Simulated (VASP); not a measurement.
# Mo60S119 (a cell with a defect) in VASP: notebook

Mo60S119 (a cell with a defect) is run at these levels: PBE; tasks: single point.

Program: VASP 6.6.1. These are calculated values, not measurements. Logs are shortened: lines on timing, memory, paths and dates and some standing lists are left out, and cuts for length are marked.

## 1. The cell of the first run

The cell holds a defect, 179 atoms: a = 15.612 Å, b = 16.224 Å, c = 12.083 Å, α = 90.00°, β = 90.00°, γ = 90.00°.

## 2. Single point, PBE

Contents of INCAR:

```
ALGO = Normal ; EDIFF = 1E-6
ENCUT = 400 ; GGA = PE
GGA_COMPAT = False ; ISIF = 2
ISMEAR = -1 ; LASPH = True
LCHARG = False ; LREAL = Auto
LUSENCCL = False ; LWAVE = False
NBANDS = 872 ; NELM = 120
PREC = Accurate ; SIGMA = 0.01
```

Contents of KPOINTS:

```
k-points
0
Gamma
  1 1 1
```

Contents of POSCAR:

```
Mo60S119
1.0
   15.6116446600      0.0000001400      0.0000000000
   -0.0000001500     16.2240970400      0.0000000000
    0.0000000000      0.0000000000     12.0827026900
Mo S
60 119
Direct
    0.0022909203      0.2223581991      0.2510147008
    0.1016494446      0.0569749419      0.2519603501
   -0.0001881918      0.1111481271      0.7498258653
    0.0997666854      0.2778839386      0.7498326519
   -0.0000447689      0.5551775225      0.2499799157
    0.1011402125      0.3888612704      0.2489241916
[... 171 lines left out ...]
    0.7994387772      0.7768444590      0.1208954683
    0.9004932823      0.9438542457      0.1207278733
```

Potentials or basis: VASP PAW PBE potentials, release 64 (Mo_sv, S).

Run with:

```sh
> cat potpaw_PBE.64/Mo_sv/POTCAR potpaw_PBE.64/S/POTCAR > POTCAR
> mpirun -np 1 vasp_gam > vasp.out
```

OUTCAR:

```text
EDIFF = 1E-6
   ENCUT = 400
   GGA = PE
   ISIF = 2
   ISMEAR = -1
   LASPH = True
   LREAL = Auto
   NELM = 120
   PREC = Accurate

 ion  position               nearest neighbor table
   1  0.002  0.222  0.251-  63 2.39  67 2.39 159 2.39  68 2.39 163 2.40  64 2.41   2 3.10   6 3.11
                            49 3.13  54 3.13  50 3.14  13 3.18
   2  0.102  0.057  0.252-  63 2.39  67 2.39  91 2.40  80 2.40  84 2.40  87 2.41   1 3.10  14 3.11
                            21 3.13  50 3.13   9 3.15  13 3.20
   3  1.000  0.111  0.750-  65 2.39  62 2.39 157 2.39  66 2.39 161 2.39  61 2.39  12 3.12  52 3.12
                            15 3.12   4 3.12  51 3.12  60 3.12
   4  0.100  0.278  0.750-  61 2.39  70 2.39  65 2.39  74 2.39  89 2.39  85 2.39  19 3.12  16 3.12
                            15 3.12   3 3.12  52 3.12   7 3.12
   5  1.000  0.555  0.250-  71 2.39  72 2.39  75 2.39 171 2.39  76 2.39 167 2.40  54 3.12  58 3.12
                             6 3.13  10 3.13  53 3.13  17 3.14
   6  0.101  0.389  0.249-  68 2.38  64 2.39  71 2.40  75 2.40  95 2.40  99 2.40  13 3.10   1 3.11
                            17 3.12   5 3.13  54 3.14  18 3.19
   7  0.999  0.444  0.750- 165 2.39  74 2.39  70 2.39  69 2.39 169 2.39  73 2.39  19 3.12  52 3.12
                            56 3.12  55 3.12   8 3.12   4 3.12
   8  0.099  0.611  0.750-  97 2.39  78 2.39  93 2.39  69 2.39  82 2.39  73 2.39  19 3.12  11 3.12
                            23 3.12  56 3.12  20 3.12   7 3.12
   9  0.001  0.889  0.251- 175 2.39 179 2.39  83 2.39  79 2.39  84 2.40  80 2.40  50 3.11  10 3.12
                            21 3.12  57 3.13  58 3.14   2 3.15
  10  0.100  0.722  0.250-  72 2.39  83 2.39  79 2.39  76 2.39 103 2.39 107 2.39   9 3.12  22 3.12
                             5 3.13  58 3.13  17 3.13  21 3.13
  11  1.000  0.778  0.750-  82 2.39  77 2.39  78 2.39 173 2.39  81 2.39 177 2.39   8 3.12  60 3.12
                            23 3.12  59 3.12  56 3.12  12 3.12
  12  0.100  0.944  0.750- 101 2.39 105 2.39  77 2.39  66 2.39  81 2.39  62 2.39  24 3.12   3 3.12
                            23 3.12  60 3.12  11 3.12  15 3.12
  13  0.206  0.227  0.253-  64 2.38  92 2.39  87 2.39  68 2.40  91 2.41  88 2.72  25 3.10   6 3.10
                            14 3.12  18 3.14   1 3.18   2 3.20
  14  0.301  0.058  0.252-  91 2.38  87 2.38 111 2.39 115 2.39 104 2.40 108 2.40   2 3.11  26 3.12
                            13 3.12  33 3.14  21 3.15  25 3.19
  15  0.200  0.111  0.750-  62 2.39  86 2.39  89 2.39  90 2.39  66 2.39  85 2.40  27 3.12   4 3.12
                            16 3.12   3 3.12  24 3.12  12 3.12
  16  0.300  0.278  0.750-  89 2.39  85 2.39  94 2.39 109 2.39  98 2.39 113 2.39  31 3.12  28 3.12
                             4 3.12  15 3.12  19 3.13  27 3.13
  17  0.201  0.555  0.247-  95 2.37  96 2.38  76 2.39 100 2.40  99 2.40  72 2.40  18 3.07  29 3.10
                            22 3.11   6 3.12  10 3.13   5 3.14
  18  0.305  0.395  0.242-  88 2.31 122 2.34  92 2.37  99 2.39  95 2.40  29 2.95  30 3.01  17 3.07
                            25 3.13  13 3.14   6 3.19
  19  0.199  0.445  0.751-  94 2.39  74 2.39  97 2.39  98 2.39  93 2.39  70 2.39   8 3.12  20 3.12
                             7 3.12   4 3.12  31 3.13  16 3.13
  20  0.299  0.611  0.750-  93 2.39 102 2.39 120 2.39 106 2.39  97 2.39 117 2.40  19 3.12  31 3.12
                            32 3.12  35 3.12   8 3.12  23 3.12
  21  0.201  0.889  0.251-  80 2.39  84 2.39 108 2.39 104 2.39 107 2.40 103 2.40  33 3.11   9 3.12
                             2 3.13  10 3.13  22 3.14  14 3.15
  22  0.300  0.721  0.250- 130 2.39 126 2.39 103 2.39 107 2.39 100 2.40  96 2.42  34 3.10  17 3.11
                            10 3.12  33 3.13  21 3.14  29 3.16
  23  0.200  0.778  0.750- 106 2.39 101 2.39  78 2.39  82 2.39 105 2.39 102 2.39   8 3.12  12 3.12
                            35 3.12  11 3.12  20 3.12  24 3.12
  24  0.300  0.944  0.750- 101 2.39 124 2.39 105 2.39 128 2.39  90 2.39  86 2.39  12 3.12  36 3.12
                            27 3.12  23 3.12  35 3.12  15 3.12
  25  0.404  0.227  0.250- 112 2.37 116 2.38  88 2.40 111 2.40  92 2.40 115 2.41  30 3.02  13 3.10
                            37 3.11  18 3.13  26 3.15  14 3.19
  26  0.500  0.056  0.251- 134 2.39 115 2.39 138 2.40 131 2.40 127 2.40 111 2.40  14 3.12  37 3.12
                            38 3.13  33 3.13  45 3.14  25 3.15
  27  0.400  0.111  0.750- 113 2.39  86 2.39 110 2.39  90 2.39 109 2.39 114 2.39  15 3.12  28 3.12
                            39 3.12  24 3.12  36 3.12  16 3.13
  28  0.500  0.278  0.750- 109 2.39 121 2.39 132 2.39 113 2.39 136 2.39 118 2.40  43 3.12  16 3.12
                            27 3.12  40 3.12  31 3.12  39 3.12
  29  0.400  0.552  0.244- 122 2.36 123 2.37 100 2.38 119 2.38  96 2.39  18 2.95  30 3.05  41 3.09
[... 180 lines left out ...]
 178  0.799  0.777  0.121-  58 2.39  57 2.39  46 2.40
 179  0.900  0.944  0.121-   9 2.39  50 2.39  57 2.40

  LATTYP: Found a simple orthorhombic cell.
 ALAT       =    12.0827026900
 B/A-ratio  =     1.2920656132
 C/A-ratio  =     1.3427539729

  Lattice vectors:

 A1 = (   0.0000000000,   0.0000000000,  12.0827026900)
 A2 = (  15.6116446600,   0.0000001400,   0.0000000000)
 A3 = (  -0.0000001500,  16.2240970400,   0.0000000000)

Analysis of symmetry for initial positions (statically):
=====================================================================
 Subroutine PRICEL returns:
 Original cell was already a primitive cell.

 Routine SETGRP: Setting up the symmetry group for a
 simple orthorhombic supercell.

 Subroutine GETGRP returns: Found  1 space group operations
 (whereof  1 operations were pure point group operations)
 out of a pool of  8 trial point group operations.

The static configuration has the point symmetry C_1 .

Analysis of symmetry for dynamics (positions and initial velocities):
=====================================================================
 Subroutine PRICEL returns:
 Original cell was already a primitive cell.

 Routine SETGRP: Setting up the symmetry group for a
 simple orthorhombic supercell.

 Subroutine GETGRP returns: Found  1 space group operations
 (whereof  1 operations were pure point group operations)
 out of a pool of  8 trial point group operations.

The dynamic configuration has the point symmetry C_1 .

 Subroutine INISYM returns: Found  1 space group operations
 (whereof  1 operations are pure point group operations),
 and found     1 'primitive' translations

----------------------------------------------------------------------------------------

                                     Primitive cell

  volume of cell :    3060.3654

  direct lattice vectors                    reciprocal lattice vectors
    15.611644660  0.000000140  0.000000000     0.064054750  0.000000001 -0.000000000
    -0.000000150 16.224097040  0.000000000    -0.000000001  0.061636712  0.000000000
     0.000000000  0.000000000 12.082702690     0.000000000 -0.000000000  0.082762940

  length of vectors
    15.611644660 16.224097040 12.082702690     0.064054750  0.061636712  0.082762940

  position of ions in fractional coordinates (direct lattice)
     0.002290920  0.222358199  0.251014701
     0.101649445  0.056974942  0.251960350
     0.999811808  0.111148127  0.749825865
     0.099766685  0.277883939  0.749832652
     0.999955231  0.555177523  0.249979916
     0.101140212  0.388861270  0.248924192
[... 103 lines left out ...]
     0.499668560  0.055435870  0.619693474
     0.400689751  0.115166961  0.380001902
   k-points           NKPTS =      1   k-points in BZ     NKDIM =      1   number of bands    NBANDS=    872
   number of dos      NEDOS =    301   number of ions     NIONS =    179
   total plane-waves  NPLWV = 933120
   dimension x,y,z NGX =   108 NGY =  108 NGZ =   80
   dimension x,y,z NGXF=   216 NGYF=  216 NGZF=  160
   ions per type =              60 119
   NGX,Y,Z   is equivalent  to a cutoff of  11.50, 11.07, 11.01 a.u.
   NGXF,Y,Z  is equivalent  to a cutoff of  23.00, 22.13, 22.01 a.u.
 SYSTEM =  unknown system
   PREC   = accura    normal or accurate (medium, high low for compatibility)
   ISTART =      0    job   : 0-new  1-cont  2-samecut
   ICHARG =      2    charge: 1-file 2-atom 10-const
   ISPIN  =      1    spin polarized calculation?
   LNONCOLLINEAR =      F non collinear calculations
   LSORBIT =      F    spin-orbit coupling
   LASPH  =      T    aspherical Exc in radial PAW
   ENCUT  =  400.0 eV  29.40 Ry    5.42 a.u.  25.46 26.46 19.70*2*pi/ulx,y,z
   NELM   =    120;   NELMIN=  2; NELMDL= -5     # of ELM steps
   EDIFF  = 0.1E-05   stopping-criterion for ELM
   LREAL  =      T    real-space projection
   EDIFFG = 0.1E-04   stopping-criterion for IOM
   NSW    =      0    number of steps for IOM
   IBRION =     -1    ionic relax: 0-MD 1-quasi-New 2-CG
   NFREE  =      0    steps in history (QN), initial steepest desc. (CG)
   ISIF   =      2    stress and relaxation
   ISYM   =      2    0-nonsym 1-usesym 2-fastsym
   POTIM  = 0.5000    time-step for ionic-motion
   TEBEG  =    0.0;   TEEND  =   0.0 temperature during run
   PSTRESS=    0.0 pullay stress
   NELECT =    1554.0000    total number of electrons
   NUPDOWN=      -1.0000    fix difference up-down
   EMIN   =  10.00;   EMAX   =-10.00  energy-range for DOS
   EFERMI =   0.00;   METHOD = LEGACY
   ISMEAR =    -1;   SIGMA  =   0.01  broadening in eV -4-tet -1-fermi 0-gaus
   EFERMI_NEDOS =   21; number of points for ismear=-14 and -15
   IALGO  =     38    algorithm
   IMIX   =      4    mixing-type and parameters
     AMIX     =   0.40;   BMIX     =  1.00
     AMIX_MAG =   1.60;   BMIX_MAG =  1.00
  volume/ion in A,a.u.               =      17.10       115.38
  Fermi-wavevector in a.u.,A,eV,Ry     =   1.306073  2.468120 23.209176  1.705826
  Thomas-Fermi vector in A             =   2.436899
   LORBIT       =      0    0 simple, 1 ext, 2 COOP (PROOUT), +10 PAW based schemes
   GGA     = PE    functional components
   LHFCALC =     F    Hartree Fock is set to
   AEXX    =    0.0000 exact exchange contribution
   IVDW    =     0    specifies the selected vdW correction
   LEPSILON=     F    determine dielectric tensor
   LRPA    =     F    only Hartree local field effects (RPA)
 non-spin polarized calculation
  energy-cutoff  :      400.00
  volume of cell :     3060.37
 maximum number of plane-waves:     27791
 NGX is ok and might be reduce to   108

 number of electron    1554.0000404 magnetization

 Free energy of the ion-electron system (eV)
  ---------------------------------------------------
  ext. energy  EPLUGINS =         0.00000000
  ---------------------------------------------------
  free energy    TOTEN  =     -1296.22325430 eV

  energy without entropy =    -1296.22325430  energy(sigma->0) =    -1296.22325430

 E-fermi :   8.3682     XC(G=0): -11.0802

 val. band max:        8.0670640182   @ k =   0.0000   0.0000   0.0000
 cond. band min:       8.6315927850   @ k =   0.0000   0.0000   0.0000
 fundamental gap:      0.5645287668
 Fermi energy:         8.3681612721

 k-point     1 :       0.0000    0.0000    0.0000
  band No.  band energies     occupation
      1     -53.3970      2.00000
      2     -53.3940      2.00000
      3     -53.3907      2.00000
      4     -53.3827      2.00000
      5     -53.3823      2.00000
      6     -53.3819      2.00000
[... 781 lines left out ...]
    788       9.1963      0.00000
    789       9.2261      0.00000
 [bands above 789 left out]

------------------------ aborting loop because EDIFF is reached ----------------------------------------

  FORCE on cell =-STRESS in cart. coord.  units (eV):
  Direction    XX          YY          ZZ          XY          YZ          ZX
  --------------------------------------------------------------------------------------
  -------------------------------------------------------------------------------------
  Total      116.5028698    115.9251800     92.8034462     -1.8615016     -2.1139705     -3.3331711
  in kB       60.9921473     60.6897124     48.5849102     -0.9745423     -1.1067161     -1.7449979
  external PRESSURE =      56.7555900 kB  Pullay stress =       0.0000000 kB

 VOLUME and BASIS-vectors are now :
 -----------------------------------------------------------------------------
  energy-cutoff  :      400.00
  volume of cell :     3060.37
      direct lattice vectors                 reciprocal lattice vectors
    15.611644660  0.000000140  0.000000000     0.064054750  0.000000001 -0.000000000
    -0.000000150 16.224097040  0.000000000    -0.000000001  0.061636712  0.000000000
     0.000000000  0.000000000 12.082702690     0.000000000 -0.000000000  0.082762940

 POSITION                                       TOTAL-FORCE (eV/Angst)
 -----------------------------------------------------------------------------------
      0.03577      3.60756      3.03294         0.024125      0.007588      0.023008
      1.58692      0.92437      3.04436         0.014334      0.022236      0.015015
     15.60871      1.80328      9.05992         0.001096      0.000705      0.005184
      1.55752      4.50842      9.06001         0.002583     -0.000699      0.000294
     15.61095      9.00725      3.02043         0.011701      0.003292     -0.001680
      1.57897      6.30892      3.00768         0.020551      0.042738      0.035203
[... 171 lines left out ...]
     12.48055     12.60360      1.46074         0.004432      0.008991      0.010622
     14.05818     15.31318      1.45872         0.003549      0.010832      0.014371
 -----------------------------------------------------------------------------------
    total drift:                                0.010367      0.006381     -0.000040

  FREE ENERGIE OF THE ION-ELECTRON SYSTEM (eV)
  ---------------------------------------------------
  free  energy   TOTEN  =     -1296.2232542981 eV

  energy  without entropy=    -1296.2232542981  energy(sigma->0) =    -1296.22325430
```

Wall time 7.3 min (1 × NVIDIA H100 80GB with 1 thread of AMD EPYC 7R13 (Zen 3), shared host); peak memory 2.4 GiB.

Results:

| Quantity | Value |
| --- | --- |
| Free energy | -1296.2233 eV |
| Pressure | 5.7 GPa |
| Largest force | 2.001 eV/Å |

Caveat: the k points lie up to 0.52 Å⁻¹ apart.

[end of part 1 of 2]
